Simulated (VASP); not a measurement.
SrLuI5: single point with r2SCAN+rVV10

Crystal: SrLuI5.

```
Sr Lu I
1.0
     5.26894    0.00000    0.00000
     0.00000    5.26894    0.00000
     0.00000    0.00000    9.13600
Sr Lu I
1 1 5
Direct
  0.50000 0.50000 0.00000
  0.00000 0.00000 0.50000
  0.00000 0.50000 0.30211
  0.00000 0.50000 0.69789
  0.50000 0.00000 0.30211
  0.50000 0.00000 0.69789
  0.00000 0.00000 0.00000
```

* Program: VASP 6.6.1
* Task: single point
* Functional: r2SCAN
* Dispersion: rVV10
* Potentials or basis: VASP PAW PBE potentials, release 64 (Sr_sv, Lu, I)
* Cutoff: 520 eV
* k mesh: 4 × 4 × 4
* Occupations: fermi-dirac, width 0.03 eV
* Spin: no spin polarisation
* Dipole correction: no
* Further INCAR settings: ALGO = Normal; EDIFF = 1e-06; NBANDS = 44

```json
{
  "Pressure": "0.3 GPa",
  "Largest force": "0.016 eV/Å",
  "Band gap on the k mesh": "1.27 eV (least direct gap 1.68 eV)"
}
```

Forces on the atoms (eV/Å):
```
Sr   0.000  0.000  0.000
Lu   0.000  0.000  0.000
I    0.000  0.000 -0.016
I    0.000  0.000  0.016
I    0.000  0.000 -0.016
I    0.000  0.000  0.016
I    0.000  0.000  0.000
```

Levels at points of the mesh, in eV from the valence-band top:
```csv
k point,band 33,band 34,band 35,band 36,band 37,band 38
"(0.00, 0.00, 0.00)",-0.96,-0.96,-0.58,1.27,2.26,2.58
"(0.50, 0.00, 0.00)",-1.84,-1.74,-0.26,2.20,2.86,3.52
"(0.50, 0.50, 0.00)",-0.46,-0.33,0.00,1.68,2.02,3.26
"(0.00, 0.00, 0.50)",-1.05,-0.91,-0.91,1.74,2.28,3.14
"(0.50, 0.00, 0.50)",-1.67,-1.11,-0.81,2.39,2.68,3.49
"(0.50, 0.50, 0.50)",-0.48,-0.29,-0.05,2.35,2.44,3.09
```

It took 8.6 min on 1 thread of Intel(R) Xeon(R) 6975P-C (Granite Rapids), with other jobs on the host, peak memory 0.88 GiB.

Caveat: the PAW data sets were made with another functional, which shifts forces and pressure a little; spin-orbit coupling is left out, which moves the levels of the heavy elements. A k mesh can miss the band edges.
